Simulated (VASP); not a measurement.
SiO2, 6 atoms in the cell. The typed cell holds 6 atoms: a = 5.074 Å, b = 4.994 Å, c = 5.042 Å, α = 122.96°, β = 123.41°, γ = 83.94°. 

* Program: VASP 6.6.1
* Task: single point
* Functional: PBEsol
* Potentials or basis: VASP PAW PBE potentials, release 64 (Si, O)
* Cutoff: 520 eV
* k mesh: 2 × 2 × 4
* Occupations: gaussian, width 0.02 eV
* Spin: no spin polarisation
* Dipole correction: no
* Further INCAR settings: ALGO = Normal; EDIFF = 1e-06; NBANDS = 25

Potentials or basis: VASP PAW PBE potentials, release 64 (Si, O).

Command:

```bash
$ cat potpaw_PBE.64/Si/POTCAR potpaw_PBE.64/O/POTCAR > POTCAR
$ mpirun -np 1 vasp_std > vasp.out
```

Hardware: 1 thread of Intel(R) Xeon(R) Platinum 8488C (Sapphire Rapids), on a shared host.

How long does it take, and how much memory?

It took 32 s on 1 thread of Intel(R) Xeon(R) Platinum 8488C (Sapphire Rapids) (shared host), peak memory 0.22 GiB. Counts: scf iterations 15, k points 12.
